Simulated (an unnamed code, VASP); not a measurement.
## Si3N4 in VASP and in the unnamed code

```
Si N
1.0
    -3.22138    3.22138    3.22138
     3.22138   -3.22138    3.22138
     3.22138    3.22138   -3.22138
Si N
6 8
Cartesian
  1.6107 2.4160 0.0000
  0.0000 1.6107 2.4160
  0.0000 4.8321 0.8053
  2.4160 0.0000 1.6107
  0.8053 0.0000 4.8321
  4.8321 0.8053 0.0000
  -1.4093 1.8120 1.4093
  -0.2014 0.2014 3.4227
  3.0200 3.0200 3.0200
  3.4227 -0.2014 0.2014
  1.4093 1.4093 1.4093
  1.8120 1.4093 -1.4093
  0.2014 3.4227 -0.2014
  1.4093 -1.4093 1.8120
```

Alike in both runs: task single point; functional HSE06; k mesh 4 × 4 × 4; no spin polarisation.

|  | VASP | unnamed code |
| --- | --- | --- |
| version | VASP 6.6.1 | unnamed code |
| potentials or method | VASP PAW PBE potentials, release 64 (Si, N) | plane waves, PAW |
| plane-wave cutoff (eV) | 520 | 420 |
| occupations | gaussian, width 0.01 eV | fixed |
| valence electrons in the cell | 64 | 64 |

```csv
,VASP,unnamed code,unnamed code less VASP
gap on the k mesh at the Fermi level (eV),5.53,5.54,+0.006
pressure (GPa),-1.6,-1.1,+0.59
```

The unnamed code's warnings: stress exchange threshold loose, stress scf threshold loose.

Cost of the runs:

- unnamed code: 43 s of wall time on 1 NVIDIA H100 GPU, with 2 threads of an AMD EPYC 7R13 (Zen 3).

Each run was timed once on a host shared with other jobs, which can slow it. A time includes anything else that the run computed. The unnamed code was a development build.
